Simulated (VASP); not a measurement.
Crystal: Ni.

```
Ni
1.0
     0.00000    1.76196    1.76196
     1.76196    0.00000    1.76196
     1.76196    1.76196    0.00000
Ni
1
Direct
  0.00000 0.00000 0.00000
```

- Program: VASP 6.6.1
- Task: relaxation of cell and atoms
- Functional: PBEsol
- Potentials or basis: VASP PAW PBE potentials, release 64 (Ni)
- Cutoff: 600 eV
- k mesh: 20 × 20 × 20
- Occupations: fermi-dirac, width 0.05 eV
- Spin: collinear spin, ferromagnetic start
- Starting moments: [1.0] μB

At the start: pressure -10.6 GPa; volume 10.94 Å³/atom.

Where does the relaxation end?

Over 5 steps the energy falls by 19.5 meV/atom and the volume is 10.38 Å³/atom (-5.1 %); space group Fm-3m (No. 225, to 0.1 Å) before and after; moment 0.62 μB per cell.

Step by step:
```csv
step,energy change (eV),largest force (eV/Å),pressure (GPa),volume (Å³)
1,0.0000,0.0000,-10.60,10.94
2,0.0031,0.0000,14.07,9.83
3,-0.0195,0.0000,-0.16,10.38
4,-0.0195,0.0000,0.09,10.37
5,-0.0195,0.0000,-0.02,10.38
```

Final structure:
```yaml
crystal:
  lattice:
    - [0.00000, 1.73141, 1.73141]
    - [1.73141, 0.00000, 1.73141]
    - [1.73141, 1.73141, 0.00000]
  atoms:
    - { symbol: Ni, position: [0.00000, 0.00000, 0.00000] }
```

Caveat: the PAW data sets were made with another functional, which shifts forces and pressure a little.

The PBEsol cell relaxation behind this took 5 min of wall time on one MPI rank of virtual AMD Turin. Launch command: `mpirun -np 1 vasp_std > vasp.out`. The host was shared with other jobs, which can slow a run.
